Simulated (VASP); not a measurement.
# Si23BHO48 (a cell with a defect) in VASP: single point with PBEsol

Aim: the single point of Si23BHO48 (a cell with a defect) with PBEsol.

Everything below comes from runs of VASP 6.6.1. Logs are shortened: lines on timing, memory, paths and dates and some standing lists are left out, and cuts for length are marked.

### 1 The cell of the first run

The cell holds a defect, 73 atoms: a = 9.902 Å, b = 9.902 Å, c = 10.886 Å, α = 90.00°, β = 90.00°, γ = 120.00°.

### 2 Single point, PBEsol

INCAR reads:

```
SYSTEM = Si23BHO48
PREC = Accurate
ENCUT = 520
EDIFF = 1E-6
ISMEAR = -1
SIGMA = 0.05
LREAL = Auto
LASPH = .TRUE.
NELM = 120
ALGO = Normal
ISIF = 2
LWAVE = .FALSE.
LCHARG = .FALSE.
GGA = PS
ISYM = 0
NBANDS = 234
GGA_COMPAT = .FALSE.
```

KPOINTS reads:

```
Automatic mesh
0
Gamma
  1 1 1
  0.25 0.25 0.25
```

POSCAR reads:

```
Si23BHO48
1.0
    9.9016390000      0.0000000000      0.0000000000
   -4.9508190000      8.5750710000      0.0000000000
    0.0000000000      0.0000000000     10.8858800000
Si B O H
23 1 48 1
Direct
    0.2353260000      0.9973250000      0.1697500000
    0.2359510000      0.0068950000      0.6615580000
    0.2339940000      0.4936150000      0.1664230000
    0.2289240000      0.4923240000      0.6658070000
    0.7386900000      0.0007930000      0.1699130000
    0.7314990000      0.9981930000      0.6657590000
    0.7389070000      0.4996210000      0.1610350000
    0.7391160000      0.5014620000      0.6686370000
    0.0017050000      0.2295490000      0.3414030000
    0.9979740000      0.2306940000      0.8344480000
    0.9966540000      0.7315930000      0.3333550000
    0.0038810000      0.7433000000      0.8315820000
    0.5027660000      0.2409560000      0.3297050000
    0.5014150000      0.2329360000      0.8339190000
    0.4976290000      0.7330010000      0.3343040000
    0.4971700000      0.7296890000      0.8310900000
    0.2630520000      0.2587090000      0.9984670000
    0.2635190000      0.7605160000      0.0026700000
    0.2613000000      0.7626240000      0.5007920000
    0.7632980000      0.2596680000      0.0023690000
    0.7611340000      0.2634330000      0.5001630000
    0.7648460000      0.7665240000      0.9978690000
    0.7602890000      0.7609060000      0.5011250000
    0.2093430000      0.2469770000      0.5213040000
    0.2034010000      0.1253290000      0.1039440000
    0.2109280000      0.1418440000      0.6028460000
    0.1990420000      0.6225650000      0.1053960000
    0.2069070000      0.6308000000      0.6070740000
    0.7070580000      0.1346790000      0.1145500000
    0.7024880000      0.1320620000      0.6075360000
    0.7106370000      0.6344730000      0.1042720000
    0.7056550000      0.6325070000      0.6099010000
    0.3610960000      0.0771440000      0.2801760000
    0.3686810000      0.0758880000      0.7682760000
    0.3689700000      0.5727690000      0.2702920000
    0.3697790000      0.5682080000      0.7661160000
    0.8714130000      0.0692130000      0.2760480000
    0.8671540000      0.0710420000      0.7696410000
    0.8647120000      0.5695030000      0.2722350000
    0.8747560000      0.5792800000      0.7715970000
    0.4406790000      0.3196240000      0.4315530000
    0.4265280000      0.2889560000      0.9411350000
    0.4228420000      0.7912860000      0.4394080000
    0.4218050000      0.7826580000      0.9402960000
    0.9223620000      0.2913120000      0.4403940000
    0.9234300000      0.2805710000      0.9456860000
    0.9201890000      0.7894120000      0.4381840000
    0.9279300000      0.8001210000      0.9373810000
    0.1232280000      0.1936510000      0.4141860000
    0.1335550000      0.2020610000      0.8898020000
    0.1280100000      0.7016150000      0.3949550000
    0.1356320000      0.7150500000      0.8945550000
    0.6292610000      0.2048500000      0.3933980000
    0.6303340000      0.1984590000      0.8961710000
    0.6209330000      0.6909150000      0.3985640000
    0.6325980000      0.7044400000      0.8913510000
    0.0796430000      0.3587390000      0.2330710000
    0.0681010000      0.3705630000      0.7344180000
    0.0718130000      0.8629880000      0.2267020000
    0.0748210000      0.8746240000      0.7244640000
    0.5756010000      0.3619330000      0.2155770000
    0.5806450000      0.3693690000      0.7319360000
    0.5779870000      0.8668810000      0.2308200000
    0.5705850000      0.8657810000      0.7273430000
    0.2911820000      0.4202870000      0.0588470000
    0.2632350000      0.3999620000      0.5584750000
    0.3004140000      0.9220930000      0.0692960000
    0.2898940000      0.9259750000      0.5573790000
    0.7991920000      0.4279720000      0.0544680000
    0.7927870000      0.4268720000      0.5594150000
    0.7907860000      0.9271340000      0.0588220000
    0.7858050000      0.9236980000      0.5562930000
    0.4785190000      0.4310750000      0.4212480000
```

Potentials or basis: VASP PAW PBE potentials, release 64 (Si, B, O, H).

Command:

```sh
> cat potpaw_PBE.64/Si/POTCAR potpaw_PBE.64/B/POTCAR potpaw_PBE.64/O/POTCAR potpaw_PBE.64/H/POTCAR > POTCAR
> mpirun -np 1 vasp_std > vasp.out
```

OUTCAR:

```text
SYSTEM = Si23BHO48
   PREC = Accurate
   ENCUT = 520
   EDIFF = 1E-6
   ISMEAR = -1
   LREAL = Auto
   LASPH = .TRUE.
   NELM = 120
   ISIF = 2
   GGA = PS
   ISYM = 0

 ion  position               nearest neighbor table
   1  0.235  0.997  0.170-  25 1.62  59 1.62  33 1.62  67 1.63  11 3.08  13 3.08  18 3.09  17 3.09

   2  0.236  0.007  0.662-  26 1.61  60 1.62  68 1.63  34 1.63  12 3.09  14 3.09  19 3.10
   3  0.234  0.494  0.166-  57 1.61  65 1.62  35 1.62  27 1.62  18 3.08  17 3.08  15 3.10   9 3.12

   4  0.229  0.492  0.666-  58 1.62  66 1.62  28 1.62  36 1.63  10 3.06  16 3.09  19 3.10
   5  0.739  0.001  0.170-  63 1.62  37 1.62  29 1.62  71 1.62  20 3.05   9 3.08  22 3.09  15 3.10
[... 31 lines left out ...]
  22  0.765  0.767  0.998-  48 1.62  71 1.62  56 1.62  31 1.62  12 3.08  16 3.08   7 3.09   5 3.09

  23  0.760  0.761  0.501-  47 1.62  72 1.62  32 1.62  55 1.64  15 3.07   8 3.07   6 3.08  11 3.09

  24  0.209  0.247  0.521-  26 1.37  49 1.38  66 1.39
  25  0.203  0.125  0.104-   1 1.62  17 1.62
  26  0.211  0.142  0.603-  24 1.37   2 1.61
  27  0.199  0.623  0.105-   3 1.62  18 1.63
  28  0.207  0.631  0.607-  19 1.62   4 1.62
  29  0.707  0.135  0.115-   5 1.62  20 1.63
  30  0.702  0.132  0.608-   6 1.62  21 1.62
[... 40 lines left out ...]
  71  0.791  0.927  0.059-  22 1.62   5 1.62
  72  0.786  0.924  0.556-  23 1.62   6 1.63
  73  0.479  0.431  0.421-  41 0.98

IMPORTANT INFORMATION: All symmetrisations will be switched off!
NOSYMM: (Re-)initialisation of all symmetry stuff for point group C_1.

----------------------------------------------------------------------------------------

                                     Primitive cell

  volume of cell :     924.2902

  direct lattice vectors                    reciprocal lattice vectors
     9.901639000  0.000000000  0.000000000     0.100993381  0.058308549  0.000000000
    -4.950819000  8.575071000  0.000000000     0.000000000  0.116617110  0.000000000
     0.000000000  0.000000000 10.885880000     0.000000000  0.000000000  0.091862119

  length of vectors
     9.901639000  9.901638825 10.885880000     0.116617108  0.116617110  0.091862119

  position of ions in fractional coordinates (direct lattice)
     0.235326000  0.997325000  0.169750000
     0.235951000  0.006895000  0.661558000
     0.233994000  0.493615000  0.166423000
     0.228924000  0.492324000  0.665807000
     0.738690000  0.000793000  0.169913000
     0.731499000  0.998193000  0.665759000
[... 65 lines left out ...]
     0.785805000  0.923698000  0.556293000
     0.478519000  0.431075000  0.421248000

  ion indices of the primitive-cell ions
[... 132 lines left out ...]
   NFREE  =      0    steps in history (QN), initial steepest desc. (CG)
   ISIF   =      2    stress and relaxation
   ISYM   =      0    0-nonsym 1-usesym 2-fastsym
   POTIM  = 0.5000    time-step for ionic-motion
   TEBEG  =    0.0;   TEEND  =   0.0 temperature during run
   PSTRESS=    0.0 pullay stress
   NELECT =     384.0000    total number of electrons
   NUPDOWN=      -1.0000    fix difference up-down
   EMIN   =  10.00;   EMAX   =-10.00  energy-range for DOS
   EFERMI =   0.00;   METHOD = LEGACY
   ISMEAR =    -1;   SIGMA  =   0.05  broadening in eV -4-tet -1-fermi 0-gaus
   EFERMI_NEDOS =   21; number of points for ismear=-14 and -15
   IALGO  =     38    algorithm
   IMIX   =      4    mixing-type and parameters
     AMIX     =   0.40;   BMIX     =  1.00
     AMIX_MAG =   1.60;   BMIX_MAG =  1.00
  volume/ion in A,a.u.               =      12.66        85.44
  Fermi-wavevector in a.u.,A,eV,Ry     =   1.221563  2.308419 20.302826  1.492216
  Thomas-Fermi vector in A             =   2.356741
   LORBIT       =      0    0 simple, 1 ext, 2 COOP (PROOUT), +10 PAW based schemes
   GGA     = PS    functional components
   LHFCALC =     F    Hartree Fock is set to
   AEXX    =    0.0000 exact exchange contribution
   IVDW    =     0    specifies the selected vdW correction
   LEPSILON=     F    determine dielectric tensor
   LRPA    =     F    only Hartree local field effects (RPA)
 non-spin polarized calculation
  energy-cutoff  :      520.00
  volume of cell :      924.29
 maximum number of plane-waves:     24895
 NGX is ok and might be reduce to    80

 number of electron     384.0000000 magnetization

 Free energy of the ion-electron system (eV)
  ---------------------------------------------------
  ext. energy  EPLUGINS =         0.00000000
  ---------------------------------------------------
  free energy    TOTEN  =      -595.18928703 eV

  energy without entropy =     -595.18928703  energy(sigma->0) =     -595.18928703

 E-fermi :   2.2214     XC(G=0):  -9.3135

 val. band max:        0.9400317071   @ k =   0.5000   0.2500   0.2500
 cond. band min:       7.2536799619   @ k =   0.5000   0.2500   0.2500
 fundamental gap:      6.3136482549
 Fermi energy:         2.2214281215

 k-point     1 :       0.2500    0.2500    0.2500
  band No.  band energies     occupation
      1     -18.3757      2.00000
      2     -18.2338      2.00000
      3     -18.2044      2.00000
      4     -18.1541      2.00000
      5     -18.0630      2.00000
      6     -18.0470      2.00000
[... 1231 lines left out ...]
    203       9.4770      0.00000
    204       9.5244      0.00000
 [bands above 204 left out]

------------------------ aborting loop because EDIFF is reached ----------------------------------------

  FORCE on cell =-STRESS in cart. coord.  units (eV):
  Direction    XX          YY          ZZ          XY          YZ          ZX
  --------------------------------------------------------------------------------------
  -------------------------------------------------------------------------------------
  Total        4.6361416      0.3837281      1.9480484      2.5157045     -1.2915019     -2.7906450
  in kB        8.0363513      0.6651595      3.3767738      4.3607566     -2.2387071     -4.8373424
  external PRESSURE =       4.0260949 kB  Pullay stress =       0.0000000 kB

 VOLUME and BASIS-vectors are now :
 -----------------------------------------------------------------------------
  energy-cutoff  :      520.00
  volume of cell :      924.29
      direct lattice vectors                 reciprocal lattice vectors
     9.901639000  0.000000000  0.000000000     0.100993381  0.058308549  0.000000000
    -4.950819000  8.575071000  0.000000000     0.000000000  0.116617110  0.000000000
     0.000000000  0.000000000 10.885880000     0.000000000  0.000000000  0.091862119

 POSITION                                       TOTAL-FORCE (eV/Angst)
 -----------------------------------------------------------------------------------
     -2.60746      8.55213      1.84788        -0.017211     -0.004126      0.004715
      2.30217      0.05913      7.20164        -0.008630      0.014552     -0.006539
     -0.12687      4.23278      1.81166        -0.012897     -0.007531      0.003506
     -0.17068      4.22171      7.24790        -0.005589      0.016213     -0.003395
      7.31032      0.00680      1.84965        -0.015627     -0.003855      0.001627
      2.30117      8.55958      7.24737        -0.010365     -0.002744     -0.001522
[... 65 lines left out ...]
      3.20770      7.92078      6.05574        -0.003472      0.018072     -0.004573
      2.60395      3.69650      4.58566        -0.039285      0.122735      0.005249
 -----------------------------------------------------------------------------------
    total drift:                               -0.000560     -0.017312      0.038147

  FREE ENERGIE OF THE ION-ELECTRON SYSTEM (eV)
  ---------------------------------------------------
  free  energy   TOTEN  =      -595.1892870278 eV

  energy  without entropy=     -595.1892870278  energy(sigma->0) =     -595.18928703
```

It took 38 min on 1 thread of Intel Xeon Platinum 8375C at 2.90GHz (Ice Lake), shared host; peak memory 1.5 GiB.

What came out:

```yaml
Free_energy: -595.1893 eV
Pressure: 0.4 GPa
Largest_force: 0.129 eV/Å
Band_gap_on_the_k_mesh: 6.31 eV
```

Forces in eV/Å, atoms in the order of the input:
```
Si  -0.017 -0.004  0.005
Si  -0.009  0.015 -0.007
Si  -0.013 -0.008  0.004
Si  -0.006  0.016 -0.003
Si  -0.016 -0.004  0.002
Si  -0.010 -0.003 -0.002
Si  -0.014  0.004  0.002
Si  -0.024  0.003 -0.007
Si   0.017 -0.010 -0.017
Si   0.010 -0.021  0.004
Si   0.006 -0.012  0.004
Si   0.005 -0.018 -0.001
Si   0.001 -0.061 -0.005
Si   0.010 -0.016 -0.004
Si   0.010 -0.008  0.004
Si   0.007 -0.016 -0.007
Si   0.006  0.008  0.000
Si   0.005  0.000 -0.001
Si   0.006  0.010  0.001
Si   0.005  0.007  0.000
Si   0.007  0.013 -0.003
Si   0.004  0.019  0.001
Si   0.002  0.015 -0.009
B    0.090 -0.013 -0.016
O   -0.018  0.009  0.008
O   -0.027  0.014 -0.013
O   -0.021  0.011  0.007
O   -0.011  0.011  0.012
O   -0.020  0.013  0.009
O   -0.029  0.010  0.009
O   -0.021  0.014  0.012
O   -0.007  0.007  0.016
O    0.005 -0.016  0.011
O    0.008 -0.010  0.004
O    0.012 -0.024  0.001
O    0.000 -0.019  0.002
O    0.010 -0.014  0.012
O    0.007 -0.018  0.004
O    0.004 -0.022  0.014
O    0.015 -0.018  0.020
O   -0.027 -0.057  0.060
O    0.014  0.012  0.009
O    0.010  0.010  0.012
O    0.017  0.009  0.014
O    0.018  0.004  0.015
O    0.009  0.009  0.011
O    0.012  0.000  0.003
O    0.017  0.007  0.015
O    0.013 -0.008 -0.002
O    0.016 -0.012 -0.007
O    0.018 -0.013 -0.007
O    0.020  0.003 -0.007
O    0.015 -0.010 -0.009
O    0.014 -0.018 -0.003
O    0.017 -0.019 -0.007
O    0.016 -0.009 -0.009
O   -0.024 -0.003 -0.005
O   -0.024  0.000 -0.008
O   -0.019 -0.004 -0.014
O   -0.020  0.003 -0.017
O   -0.018 -0.006 -0.018
O   -0.014 -0.004 -0.002
O   -0.012  0.003 -0.008
O   -0.021 -0.007 -0.006
O    0.002  0.013 -0.011
O    0.002  0.000 -0.016
O    0.006  0.020 -0.002
O   -0.003  0.017 -0.008
O    0.004  0.025 -0.018
O   -0.003  0.018 -0.014
O   -0.003  0.014 -0.011
O   -0.003  0.018 -0.005
H   -0.039  0.123  0.005
```

Caveat: the PAW data sets were made with another functional, which shifts forces and pressure a little.
